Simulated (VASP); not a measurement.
# ZnAt2 (R-3m) in VASP: further runs

ZnAt2 is run at these levels: PBEsol; tasks: single point, relaxation of shape and atoms at fixed volume.

Program: VASP 6.6.1. These are calculated values, not measurements. Logs are shortened: lines on timing, memory, paths and dates and some standing lists are left out, and cuts for length are marked.

**1. The cell of the first run**

It takes space group R-3m (No. 166, trigonal). The conventional cell has a = 4.128 Å, b = 4.128 Å, c = 31.108 Å, α = 90.00°, β = 90.00°, γ = 120.00°. Zn (site symmetry -3m) has 6 At at 2.91 Å within 3.8 Å. Within 3.8 Å of At (site symmetry 3m) lie 3 Zn at 2.91 Å.

**2. Single point, PBEsol**

File INCAR:

```
PREC     = Accurate       # precision mode
ENCUT    = 520            # plane-wave cutoff, eV
EDIFF    = 1E-7           # SCF threshold, eV
ISMEAR   = 0              # smearing method
SIGMA    = 0.05           # smearing width, eV
LREAL    = False          # projectors in reciprocal space
LASPH    = True           # aspherical terms in the spheres
NELM     = 80             # most SCF steps
ALGO     = Normal         # electronic algorithm
ISIF     = 2              # what is computed and relaxed
LWAVE    = False          # write WAVECAR
LCHARG   = False          # write CHGCAR
GGA      = PS             # functional
NBANDS   = 20             # bands
```

File KPOINTS:

```
Automatic mesh
0
Gamma
  6 6 6
```

File POSCAR:

```
ZnAt2
1.0
    2.0641506121      1.1917379116     10.3694113868
   -2.0641506121      1.1917379116     10.3694113868
    0.0000000000     -2.3834758231     10.3694113868
Zn At
1 2
Direct
    0.0000000000      0.0000000000      0.0000000000
    0.2795138353      0.2795138353      0.2795138353
    0.7204861647      0.7204861647      0.7204861647
```

Potentials or basis: VASP PAW PBE potentials, release 64 (Zn, At).

Run with:

```
$ cat potpaw_PBE.64/Zn/POTCAR potpaw_PBE.64/At/POTCAR > POTCAR
$ mpirun -np 1 vasp_std > vasp.out
```

OUTCAR:

```text
PREC = Accurate
   ENCUT = 520
   EDIFF = 1E-7
   ISMEAR = 0
   LREAL = False
   LASPH = True
   NELM = 80
   ISIF = 2
   GGA = PS

 ion  position               nearest neighbor table
   1  0.000  0.000  0.000-   3 2.91   3 2.91   2 2.91   2 2.91   3 2.91   2 2.91
   2  0.280  0.280  0.280-   1 2.91   1 2.91   1 2.91
   3  0.720  0.720  0.720-   1 2.91   1 2.91   1 2.91

  LATTYP: Found a trigonal (rhomboedric) cell.
 ALAT       =    10.6398143550
 COS(alpha) =     0.9247260580

  Lattice vectors:

 A1 = (   2.0641506121,   1.1917379116,  10.3694113868)
 A2 = (  -2.0641506121,   1.1917379116,  10.3694113868)
 A3 = (   0.0000000000,  -2.3834758231,  10.3694113868)

Analysis of symmetry for initial positions (statically):
=====================================================================
 Subroutine PRICEL returns:
 Original cell was already a primitive cell.

 Routine SETGRP: Setting up the symmetry group for a
 trigonal (rhombohedral) supercell.

 Subroutine GETGRP returns: Found 12 space group operations
 (whereof 12 operations were pure point group operations)
 out of a pool of 12 trial point group operations.

The static configuration has the point symmetry D_3d.

Analysis of symmetry for dynamics (positions and initial velocities):
=====================================================================
 Subroutine PRICEL returns:
 Original cell was already a primitive cell.

 Routine SETGRP: Setting up the symmetry group for a
 trigonal (rhombohedral) supercell.

 Subroutine GETGRP returns: Found 12 space group operations
 (whereof 12 operations were pure point group operations)
 out of a pool of 12 trial point group operations.

The dynamic configuration has the point symmetry D_3d.

 Subroutine INISYM returns: Found 12 space group operations
 (whereof 12 operations are pure point group operations),
 and found     1 'primitive' translations

----------------------------------------------------------------------------------------

                                     Primitive cell

  volume of cell :     153.0479

  direct lattice vectors                    reciprocal lattice vectors
     2.064150612  1.191737912 10.369411387     0.242230386  0.139851779  0.032145830
    -2.064150612  1.191737912 10.369411387    -0.242230386  0.139851779  0.032145830
     0.000000000 -2.383475823 10.369411387     0.000000000 -0.279703557  0.032145830

  length of vectors
    10.639814355 10.639814355 10.639814355     0.281544729  0.281544729  0.281544729

  position of ions in fractional coordinates (direct lattice)
     0.000000000  0.000000000  0.000000000
     0.279513835  0.279513835  0.279513835
     0.720486165  0.720486165  0.720486165

  ion indices of the primitive-cell ions
   primitive index   ion index
                 1           1
                 2           2
                 3           3

----------------------------------------------------------------------------------------

 KPOINTS: Automatic mesh

Automatic generation of k-mesh.
 Grid dimensions read from file:
 generate k-points for:    6    6    6

 Generating k-lattice:

  Cartesian coordinates                     Fractional coordinates (reciprocal lattice)
     0.040371731  0.023308630  0.005357638     0.166666667  0.000000000 -0.000000000
    -0.040371731  0.023308630  0.005357638     0.000000000  0.166666667 -0.000000000
     0.000000000 -0.046617260  0.005357638     0.000000000  0.000000000  0.166666667

  Length of vectors
     0.046924121  0.046924121  0.046924121

  Shift w.r.t. Gamma in fractional coordinates (k-lattice)
     0.000000000  0.000000000  0.000000000

 Subroutine IBZKPT returns following result:
 ===========================================

 Found     32 irreducible k-points:

 Following reciprocal coordinates:
            Coordinates               Weight
  0.000000  0.000000  0.000000      1.000000
  0.166667  0.000000  0.000000      6.000000
  0.333333  0.000000  0.000000      6.000000
  0.500000  0.000000  0.000000      3.000000
  0.166667  0.166667  0.000000      6.000000
  0.333333  0.166667  0.000000     12.000000
[... 16 lines left out ...]
  0.500000  0.500000  0.166667      6.000000
 -0.333333  0.500000  0.166667     12.000000
 [... further k-points ...]
   k-points           NKPTS =     32   k-points in BZ     NKDIM =     32   number of bands    NBANDS=     20
   number of dos      NEDOS =    301   number of ions     NIONS =      3
   total plane-waves  NPLWV = 512000
   dimension x,y,z NGX =    80 NGY =   80 NGZ =   80
   dimension x,y,z NGXF=   160 NGYF=  160 NGZF=  160
   ions per type =               1   2
   NGX,Y,Z   is equivalent  to a cutoff of  12.50, 12.50, 12.50 a.u.
   NGXF,Y,Z  is equivalent  to a cutoff of  25.00, 25.00, 25.00 a.u.
 SYSTEM =  unknown system
   PREC   = accura    normal or accurate (medium, high low for compatibility)
   ISTART =      0    job   : 0-new  1-cont  2-samecut
   ICHARG =      2    charge: 1-file 2-atom 10-const
   ISPIN  =      1    spin polarized calculation?
   LNONCOLLINEAR =      F non collinear calculations
   LSORBIT =      F    spin-orbit coupling
   LASPH  =      T    aspherical Exc in radial PAW
   ENCUT  =  520.0 eV  38.22 Ry    6.18 a.u.  19.78 19.78 19.78*2*pi/ulx,y,z
   NELM   =     80;   NELMIN=  2; NELMDL= -5     # of ELM steps
   EDIFF  = 0.1E-06   stopping-criterion for ELM
   LREAL  =      F    real-space projection
   EDIFFG = 0.1E-05   stopping-criterion for IOM
   NSW    =      0    number of steps for IOM
   IBRION =     -1    ionic relax: 0-MD 1-quasi-New 2-CG
   NFREE  =      0    steps in history (QN), initial steepest desc. (CG)
   ISIF   =      2    stress and relaxation
   ISYM   =      2    0-nonsym 1-usesym 2-fastsym
   POTIM  = 0.5000    time-step for ionic-motion
   TEBEG  =    0.0;   TEEND  =   0.0 temperature during run
   PSTRESS=    0.0 pullay stress
   NELECT =      26.0000    total number of electrons
   NUPDOWN=      -1.0000    fix difference up-down
   EMIN   =  10.00;   EMAX   =-10.00  energy-range for DOS
   EFERMI =   0.00;   METHOD = LEGACY
   ISMEAR =     0;   SIGMA  =   0.05  broadening in eV -4-tet -1-fermi 0-gaus
   EFERMI_NEDOS =   21; number of points for ismear=-14 and -15
   IALGO  =     38    algorithm
   IMIX   =      4    mixing-type and parameters
     AMIX     =   0.40;   BMIX     =  1.00
     AMIX_MAG =   1.60;   BMIX_MAG =  1.00
  volume/ion in A,a.u.               =      51.02       344.27
  Fermi-wavevector in a.u.,A,eV,Ry     =   0.906686  1.713388 11.185064  0.822079
  Thomas-Fermi vector in A             =   2.030403
   LORBIT       =      0    0 simple, 1 ext, 2 COOP (PROOUT), +10 PAW based schemes
   GGA     = PS    functional components
   LHFCALC =     F    Hartree Fock is set to
   AEXX    =    0.0000 exact exchange contribution
   IVDW    =     0    specifies the selected vdW correction
   LEPSILON=     F    determine dielectric tensor
   LRPA    =     F    only Hartree local field effects (RPA)
 non-spin polarized calculation
 Gauss-broadening in eV      SIGMA  =   0.05
  energy-cutoff  :      520.00
  volume of cell :      153.05
 maximum number of plane-waves:      4161
   NGX = 39   NGY = 39   NGZ = 39

 number of electron      25.9999991 magnetization

 Free energy of the ion-electron system (eV)
  ---------------------------------------------------
  ext. energy  EPLUGINS =         0.00000000
  ---------------------------------------------------
  free energy    TOTEN  =        -5.92597821 eV

  energy without entropy =       -5.92597821  energy(sigma->0) =       -5.92597821

 E-fermi :   0.4441     XC(G=0):  -6.6983

 val. band max:        0.1982332018   @ k =   0.5000   0.5000   0.3333
 cond. band min:       1.6567378364   @ k =   0.5000   0.5000   0.0000
 fundamental gap:      1.4585046347
 Fermi energy:         0.4441375873

 k-point     1 :       0.0000    0.0000    0.0000
  band No.  band energies     occupation
      1     -14.4330      2.00000
      2     -13.9741      2.00000
      3      -6.3063      2.00000
      4      -6.3063      2.00000
      5      -6.2503      2.00000
      6      -6.1627      2.00000
[... 12 lines left out ...]
     19       7.4976      0.00000
     20       7.9955      0.00000

 k-point     2 :       0.1667    0.0000    0.0000
  band No.  band energies     occupation
      1     -14.3064      2.00000
      2     -13.9042      2.00000
      3      -6.2968      2.00000
      4      -6.2937      2.00000
      5      -6.2210      2.00000
      6      -6.1732      2.00000
[... 12 lines left out ...]
     19       7.0596      0.00000
     20       7.6810      0.00000

 k-point     3 :       0.3333    0.0000    0.0000
  band No.  band energies     occupation
      1     -14.0170      2.00000
      2     -13.7715      2.00000
      3      -6.2824      2.00000
      4      -6.2636      2.00000
      5      -6.2077      2.00000
      6      -6.1636      2.00000
[... 12 lines left out ...]
     19       6.6334      0.00000
     20       8.8002      0.00000

 k-point     4 :       0.5000    0.0000    0.0000
  band No.  band energies     occupation
      1     -13.8251      2.00000
      2     -13.7349      2.00000
      3      -6.2837      2.00000
      4      -6.2710      2.00000
      5      -6.2145      2.00000
      6      -6.1258      2.00000
[... 12 lines left out ...]
     19       7.4061      0.00000
     20       7.6838      0.00000

 k-point     5 :       0.1667    0.1667    0.0000
  band No.  band energies     occupation
      1     -14.3064      2.00000
      2     -13.9042      2.00000
      3      -6.2968      2.00000
      4      -6.2937      2.00000
      5      -6.2210      2.00000
      6      -6.1732      2.00000
[... 12 lines left out ...]
     19       6.8130      0.00000
     20       7.6965      0.00000
[... 353 lines left out ...]
      6      -6.1555      2.00000
[... 12 lines left out ...]
     19       7.5355      0.00000
     20       8.5602      0.00000

 k-point    22 :      -0.1667    0.3333    0.1667
  band No.  band energies     occupation
      1     -13.8437      2.00000
      2     -13.7183      2.00000
      3      -6.2795      2.00000
      4      -6.2331      2.00000
      5      -6.2077      2.00000
      6      -6.1555      2.00000
[... 12 lines left out ...]
     19       7.2771      0.00000
     20       8.3748      0.00000

 k-point    23 :       0.5000    0.5000    0.1667
  band No.  band energies     occupation
      1     -14.0169      2.00000
      2     -13.7715      2.00000
      3      -6.2824      2.00000
      4      -6.2636      2.00000
      5      -6.2077      2.00000
      6      -6.1636      2.00000
[... 12 lines left out ...]
     19       7.2927      0.00000
     20       7.7777      0.00000

 k-point    24 :      -0.3333    0.5000    0.1667
  band No.  band energies     occupation
      1     -13.8437      2.00000
      2     -13.7184      2.00000
      3      -6.2795      2.00000
      4      -6.2332      2.00000
      5      -6.2077      2.00000
      6      -6.1555      2.00000
[... 12 lines left out ...]
     19       7.8839      0.00000
     20       8.3556      0.00000

 [... further k-points ...]
[... 5 lines left out ...]
  --------------------------------------------------------------------------------------
  -------------------------------------------------------------------------------------
  Total       -0.0303452     -0.0303452     -0.0105023      0.0000000     -0.0000000      0.0000000
  in kB       -0.3176676     -0.3176676     -0.1099435      0.0000000     -0.0000000      0.0000000
  external PRESSURE =      -0.2484262 kB  Pullay stress =       0.0000000 kB

 VOLUME and BASIS-vectors are now :
 -----------------------------------------------------------------------------
  energy-cutoff  :      520.00
  volume of cell :      153.05
      direct lattice vectors                 reciprocal lattice vectors
     2.064150612  1.191737912 10.369411387     0.242230386  0.139851779  0.032145830
    -2.064150612  1.191737912 10.369411387    -0.242230386  0.139851779  0.032145830
     0.000000000 -2.383475823 10.369411387     0.000000000 -0.279703557  0.032145830

 POSITION                                       TOTAL-FORCE (eV/Angst)
 -----------------------------------------------------------------------------------
      0.00000      0.00000      0.00000         0.000000      0.000000     -0.000000
      0.00000      0.00000      8.69518         0.000000      0.000000      0.001728
      0.00000      0.00000     22.41305         0.000000     -0.000000     -0.001728
 -----------------------------------------------------------------------------------
    total drift:                               -0.000000      0.000000      0.000000

  FREE ENERGIE OF THE ION-ELECTRON SYSTEM (eV)
  ---------------------------------------------------
  free  energy   TOTEN  =        -5.9259782109 eV

  energy  without entropy=       -5.9259782109  energy(sigma->0) =       -5.92597821
```

It took 11 min on 1 thread of Intel Xeon Platinum 8488C (Sapphire Rapids), shared host; peak memory 0.93 GiB.

What came out:

| Property | Result |
| --- | --- |
| Free energy | -5.9260 eV |
| Pressure | 0.0 GPa |
| Band gap on the k mesh | 1.46 eV (least direct gap 1.82 eV) |

Levels at points of the mesh, in eV from the valence-band top:
```
           k point  band 11  band 12  band 13  band 14  band 15  band 16
(0.00, 0.00, 0.00)    -0.18    -0.04    -0.04     1.81     3.50     5.05
(0.50, 0.00, 0.00)    -1.66    -0.79    -0.36     1.47     4.37     5.54
(0.50, 0.50, 0.00)    -1.66    -0.78    -0.36     1.46     4.32     5.43
(0.50, 0.50, 0.50)    -0.18    -0.04    -0.04     1.95     3.46     5.02
```

Caveat: the PAW data sets were made with another functional, which shifts forces and pressure a little; spin-orbit coupling is left out, which moves the levels of the heavy elements. A k mesh can miss the band edges.

(Part 1 of 2 ends here.)
